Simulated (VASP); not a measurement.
Input of a VASP 6.6.1 run:

Contents of INCAR:

```
SYSTEM = LiPr3N2
PREC = Accurate
ENCUT = 750
EDIFF = 1E-6
ISMEAR = 0
SIGMA = 0.2
LREAL = .False.
LASPH = .True.
NELM = 200
ALGO = Normal
ISIF = 2
LWAVE = .False.
LCHARG = .False.
GGA = PE
NBANDS = 32
GGA_COMPAT = .False.
LMAXMIX = 6
```

Contents of KPOINTS:

```
Automatic mesh
0
Gamma
  4 4 4
  0 0 0
```

Contents of POSCAR:

```
LiPr3N2
1.0
   -3.3275165570      3.3275165570      4.3574450956
    3.3275165570     -3.3275165570      4.3574450956
    3.3275165570      3.3275165570     -4.3574450956
Li Pr N
1 3 2
Direct
    0.0000000000      0.0000000000      0.0000000000
    0.5000000000      0.0000000000      0.5000000000
    0.0000000000      0.5000000000      0.5000000000
    0.5000000000      0.5000000000      0.0000000000
    0.7500000000      0.2500000000      0.5000000000
    0.2500000000      0.7500000000      0.5000000000
```

Potentials or basis: VASP PAW PBE potentials, release 64 (Li_sv, Pr_3, N), 4f in core.

Launch:

```console
$ cat potpaw_PBE.64/Li_sv/POTCAR potpaw_PBE.64/Pr_3/POTCAR potpaw_PBE.64/N/POTCAR > POTCAR
$ mpirun -np 1 vasp_std > vasp.out
```

(1) Estimate the band gap on the k mesh.

(2) Estimate the pressure.

## Answers

(1) zero (bands 23 and 24 overlap by 0.94 eV).

(2) 0.2 GPa.

Caveat: spin-orbit coupling is left out, which moves the levels of the heavy elements; the 4f electrons are frozen in the core, so they carry no moment and show no levels; the run has no spin polarisation.

Run time: the PBE single point behind this (6 atoms in its input) needed 3.1 min of wall time on one MPI rank of Intel Xeon Platinum 8488C (Sapphire Rapids). The host was shared with other jobs, which can slow a run.
